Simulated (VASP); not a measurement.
Here is a VASP 6.6.1 calculation.

File INCAR:

```
SYSTEM = HCl
  PREC = Accurate
  ENCUT = 400
  EDIFF = 1E-6
  ISMEAR = -1
  SIGMA = 0.05
  LREAL = .FALSE.
  LASPH = .TRUE.
  NELM = 120
  ALGO = Normal
  ISIF = 2
  LWAVE = .FALSE.
  LCHARG = .FALSE.
  GGA = PE
  IVDW = 12
  NBANDS = 46
  GGA_COMPAT = .FALSE.
```

Contents of KPOINTS:

```
regular mesh
0
G
  1 1 1
  0 0 0
```

POSCAR

```
HCl
1.0
    7.2562630000      0.0000000000      0.0000000000
    0.0000000000      7.2562630000      0.0000000000
    0.0000000000      0.0000000000      7.2562630000
Cl H
8 8
Direct
    0.9002981287      0.6648463541      0.8753679408
    0.4690293061      0.5476786054      0.1052332309
    0.2271417119      0.0372367981      0.2590038426
    0.2126025476      0.1790039859      0.7382312356
    0.6626000188      0.4334186895      0.5939420884
    0.7568496346      0.7761295311      0.3743938168
    0.8888597340      0.2657979734      0.2129057340
    0.6170531581     -0.0476967276      0.9411180383
    0.9445082131      0.6279127424      0.6983622286
    0.5654563513      0.7033096788      0.1177741215
    0.1282891758     -0.0879791705      0.3333120644
    0.2175224354      0.3298529836      0.8332250361
    0.6865517416      0.3319201633      0.4479991974
    0.8519812471      0.9165599428      0.4274238682
    0.9626442702      0.0957517664      0.2151934129
    0.6259420310      0.0684512124      1.0678775011
```

Potentials or basis: VASP PAW PBE potentials, release 64 (Cl, H).

Command:

```console
$ cat potpaw_PBE.64/Cl/POTCAR potpaw_PBE.64/H/POTCAR > POTCAR
$ mpirun -np 1 vasp_gam > vasp.out
```

Problem. Estimate the largest force.

Solution. 1.986 eV/Å.

Problem. What does it give for the dispersion energy per atom?

Solution. -0.068 eV.

Forces in eV/Å, atoms in the order of the input:
```
Cl   1.173 -0.527 -1.514
Cl   0.114  0.301  0.201
Cl   1.026 -0.534 -0.017
Cl  -0.073  0.261  0.105
Cl  -0.363 -0.760  0.086
Cl   0.457  0.480  0.148
Cl  -0.495 -0.459 -0.224
Cl  -0.363 -0.323 -0.933
H   -0.385  0.164  1.512
H   -0.572 -0.614 -0.317
H    0.110 -0.485  0.212
H   -0.030 -0.124 -0.086
H   -0.029  0.126  0.142
H   -0.209  0.142  0.049
H   -0.413  1.288 -0.246
H    0.052  1.063  0.884
```

Caveat: the k points lie up to 0.87 Å⁻¹ apart, too coarse for converged energies, forces and pressures; the atoms stand as in a frame of molecular dynamics.

Cost: the PBE+D3(BJ) single point behind this (16 atoms in its input) needed 23 s (wall time) on one MPI rank of Intel Xeon 8481C. The host was shared with other jobs, which can slow a run.
